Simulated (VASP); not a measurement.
A run of VASP 6.6.1:

INCAR

```
SYSTEM = MgC2
PREC = Accurate
ENCUT = 600
EDIFF = 1E-6
ISMEAR = 1
SIGMA = 0.02
LREAL = .False.
LASPH = .True.
NELM = 120
ALGO = Normal
ISIF = 2
LWAVE = .False.
LCHARG = .False.
GGA = PE
NBANDS = 19
GGA_COMPAT = .False.
```

Contents of KPOINTS:

```
regular mesh
0
Gamma
  4 4 5
  0 0 0
```

File POSCAR:

```
MgC2
1.0
    3.9473445001      0.0000000000      0.0000000000
    0.0000000000      3.9473445001      0.0000000000
    0.0000000000      0.0000000000      4.9878856654
Mg C
2 4
Direct
    0.0000000000      0.0000000000      0.0000000000
    0.5000000000      0.5000000000      0.5000000000
    0.3877623058      0.3877623058      0.0000000000
    0.1122376942      0.8877623058      0.5000000000
    0.6122376942      0.6122376942      0.0000000000
    0.8877623058      0.1122376942      0.5000000000
```

Potentials or basis: VASP PAW PBE potentials, release 64 (Mg, C).

The run is started by

```bash
$ cat potpaw_PBE.64/Mg/POTCAR potpaw_PBE.64/C/POTCAR > POTCAR
$ mpirun -np 1 vasp_std > vasp.out
```

Hardware: 1 thread of Intel Xeon 8481C (shared host).

Question: Estimate the wall time of this run.

Answer: It took 33 s on 1 thread of Intel Xeon 8481C (shared host), peak memory 0.2 GiB. Counts: scf iterations 13, k points 18.
